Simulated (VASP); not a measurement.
# CdTe: single point with r2SCAN

Crystal: CdTe.

```
Cd Te
1.0
     0.00000    3.27788    3.26149
     3.27788    0.00000    3.26149
     3.27788    3.27788    0.00000
Cd Te
1 1
Direct
  0.00000 0.00000 0.00000
  0.75000 0.75000 0.75000
```

This cell differs from its parent crystal: z stretched by -0.5 %, x and y held.

| Property | Result |
| --- | --- |
| Program | VASP 6.6.1 |
| Task | single point |
| Functional | r2SCAN |
| Potentials or basis | VASP PAW PBE potentials, release 64 (Cd, Te) |
| Cutoff | 550 eV |
| k mesh | 6 × 6 × 6 |
| Occupations | gaussian, width 0.01 eV |
| Spin | no spin polarisation |
| Dipole correction | no |
| Further INCAR settings | ALGO = Normal; EDIFF = 1e-06; NBANDS = 16 |

```yaml
Pressure: 0.4 GPa
Band_gap_on_the_k_mesh: 1.17 eV
```

Stress tensor (GPa, compression positive):
```
0.32 0.00 0.00
0.00 0.32 0.00
0.00 0.00 0.41
```

Levels at points of the mesh, in eV from the valence-band top:
```
           k point  band 6  band 7  band 8  band 9  band 10  band 11  band 12  band 13
(0.00, 0.00, 0.00)   -8.22   -0.02   -0.02    0.00     1.17     5.04     5.04     5.04
(0.50, 0.00, 0.00)   -7.87   -4.34   -0.77   -0.75     2.19     5.57     5.60     7.38
(0.50, 0.50, 0.00)   -7.72   -4.20   -1.84   -1.84     2.92     2.95     9.31     9.65
(0.50, 0.00, 0.50)   -7.73   -4.23   -1.82   -1.81     2.94     2.99     9.27     9.63
```

Run time: 3.8 min on 1 thread of Intel Xeon 8481C, with other jobs on the host, peak memory 0.23 GiB.

Caveat: the cell differs from its parent crystal (z stretched by -0.5 %, x and y held); the PAW data sets were made with another functional, which shifts forces and pressure a little; spin-orbit coupling is left out, which moves the levels of the heavy elements.
